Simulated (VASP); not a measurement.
Runs of VASP 6.6.1 on SnTe. The structure is that of space group F-43m (No. 216), or close to it. The cells are those of the table. 

| task | cell | gap on the mesh (eV) | pressure (GPa) |
| --- | --- | --- | --- |
| relaxation of cell and atoms | relaxed to 5 GPa from a = 5.107 Å, angles 60.0°, 2 atoms | none | 5.0 |
| single point | a = 4.625 Å, angles 60.0°, 2 atoms | none | 10.0 |
| relaxation of cell and atoms | relaxed from a = 5.107 Å, angles 60.0°, 2 atoms | (a) | 0.0 |
| relaxation of cell and atoms | relaxed to 10 GPa from a = 5.107 Å, angles 60.0°, 2 atoms | none | 10.0 |
| single point | a = 5.004 Å, angles 60.0°, 2 atoms | 0.08 | 0.0 |

Alike in all rows: level PBEsol; potentials or basis VASP PAW PBE potentials, release 64 (Sn_d, Te); no spin polarisation; k mesh 6 × 6 × 6; cutoff (eV) 500; smearing fermi-dirac 0.1 eV.

Question: Estimate the missing entries.

Answer: (a) 0.07.

Caveats: semilocal functionals underestimate gaps, and a narrow one can read as zero; the PAW data sets were made with another functional, which shifts forces and pressure a little; spin-orbit coupling is left out, which moves the levels of the heavy elements; the cell is relaxed towards a set pressure, so the run minimises the enthalpy, not the energy (at least some runs); the cell stands under pressure (at least some runs); the smearing spreads over this small gap (at least some runs).

A k mesh can miss the band edges, and the runs leave out spin-orbit coupling on Sn, Te.

A gap of «none» marks levels without a gap at the run's occupations.

Wall times with 2 atoms in the input: PBEsol single point (2 runs), 24 to 28 s each; PBEsol cell relaxation (3 runs), 44 s to 3.7 min each. They ran on one MPI rank of Intel Xeon (Emerald Rapids) or Intel Xeon 8481C. Launch command: `mpirun -np 1 vasp_std > vasp.out`. Each time covers all that its run computed. The hosts were shared with other jobs, which can slow a run.
